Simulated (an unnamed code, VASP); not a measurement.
One calculation of Rb, two programs

INCAR

```
PREC = Accurate
ENCUT = 600
EDIFF = 1E-6
ISMEAR = -1
SIGMA = 0.05
LREAL = F
LASPH = T
NELM = 100
ALGO = Normal
ISIF = 3
LWAVE = F
LCHARG = F
GGA = PE
IBRION = 2
NSW = 60
EDIFFG = -0.005
```

File KPOINTS:

```
regular mesh
0
Gamma
  5 5 7
```

File POSCAR:

```
Rb
1.0
    7.9881083930      0.0000000000      0.0000000000
   -3.9940541965      6.9179047965      0.0000000000
    0.0000000000      0.0000000000      4.9526272037
Rb
3
Direct
    0.0000000000      0.0000000000      0.0000000000
    0.3333333333      0.6666666667      0.5000000000
    0.6666666667      0.3333333333      0.5000000000
```

Input for the unnamed code:

```yaml
crystal:
  lattice:
    - [7.988108393, 0.0, 0.0]
    - [-3.9940541965, 6.9179047965, 0.0]
    - [0.0, 0.0, 4.9526272037]
  atoms:
    - { symbol: Rb, position: [0.0, 0.0, 0.0] }
    - { symbol: Rb, position: [0.3333333333, 0.6666666667, 0.5] }
    - { symbol: Rb, position: [0.6666666667, 0.3333333333, 0.5] }
kpoints:
  mp_grid: { grid: [5, 5, 7] }
scf:
  occupations: { method: fermi_dirac, width: 0.05 }
hamiltonian:
  xc: pbe
  pseudopotentials: { kind: paw }
output:
  forces: true
  stress: true
relax:
  f_tol: 0.005
  max_steps: 40
  cell: {}
```

Alike in both runs: task relaxation of cell and atoms; functional PBE; k mesh 5 × 5 × 7; occupations fermi-dirac, width 0.05 eV; no spin polarisation.

|  | VASP | unnamed code |
| --- | --- | --- |
| version | VASP 6.6.1 | unnamed code |
| potentials or method | VASP PAW PBE potentials, release 64 (Rb_sv) | PAW with the unnamed code's default frozen-core files, scalar-relativistic |
| plane-wave cutoff (eV) | 600 | 420 |
| valence electrons in the cell | 27 | 27 |

VASP gave:

```
relaxed volume (Å³/atom)                                                      : 91.51
relaxed length of the cell vector where the two differ most in proportion (Å) : 8.095
```

Task: Estimate the unnamed code's values.

Result: Relaxed volume (Å³/atom): 91.59; relaxed length of the cell vector where the two differ most in proportion (Å): 8.098.

How long it took:

|  | unnamed code | VASP |
| --- | --- | --- |
| wall time | 17 s | not given |
| run on | 1 thread | 1 core |
| processor | Arm Neoverse V1 | AMD EPYC 9R45 (Zen 5) |
| launch command | `dft run input.yaml --threads 1 --pin off --max-ram 3072MiB --backend cpu --events-out ev --progress --plain --runs-dir out` | `mpirun -np 1 vasp_std > vasp.out` |

Each time is that of a single run on a host shared with other jobs, which can slow it. The unnamed code's time covers its whole relaxation, of 4 steps. The unnamed code was a development build.
